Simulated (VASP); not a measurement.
WC (rocksalt type):

```xyz
2
Lattice="0.0000 2.1544 2.1544 2.1544 0.0000 2.1544 2.1544 2.1544 0.0000" Properties=species:S:1:pos:R:3 pbc="T T T"
W     0.0000    0.0000    0.0000
C     2.1544    2.1544    2.1544
```

```yaml
Program: VASP 6.6.1
Task: relaxation of cell and atoms
Functional: PBE
Potentials_or_basis: VASP PAW PBE potentials, release 64 (W_sv, C)
Cutoff: 600 eV
k_mesh: 16 × 16 × 16
Occupations: fermi-dirac, width 0.1 eV
Spin: no spin polarisation
```

At the start: pressure 21.1 GPa; volume 10.00 Å³/atom.

Question: How do energy, volume and symmetry change on relaxing?

Answer: Over 4 steps the energy falls by 33.5 meV/atom and the volume is 10.53 Å³/atom (+5.3 %); space group Fm-3m (No. 225, to 0.1 Å) before and after.

The path:
| step | energy change (eV) | largest force (eV/Å) | pressure (GPa) | volume (Å³) |
| --- | --- | --- | --- | --- |
| 1 | 0.0000 | 0.0000 | 21.14 | 20.00 |
| 2 | 0.3166 | 0.0000 | -36.27 | 24.07 |
| 3 | -0.0668 | 0.0000 | -0.95 | 21.12 |
| 4 | -0.0670 | 0.0000 | -0.07 | 21.07 |

Final structure:
```
W C
1.0
     0.00000    2.19213    2.19213
     2.19213    0.00000    2.19213
     2.19213    2.19213    0.00000
W C
1 1
Direct
  0.00000 0.00000 0.00000
  0.50000 0.50000 0.50000
```

Caveat: the highest band is partly filled, so the run has too few bands.

Run time: the PBE cell relaxation behind this (2 atoms in its input) took 84 s of wall time on one MPI rank of Intel Xeon 8481C. Launch command: `mpirun -np 1 vasp_std > vasp.out`. The host was shared, so the time is rough.
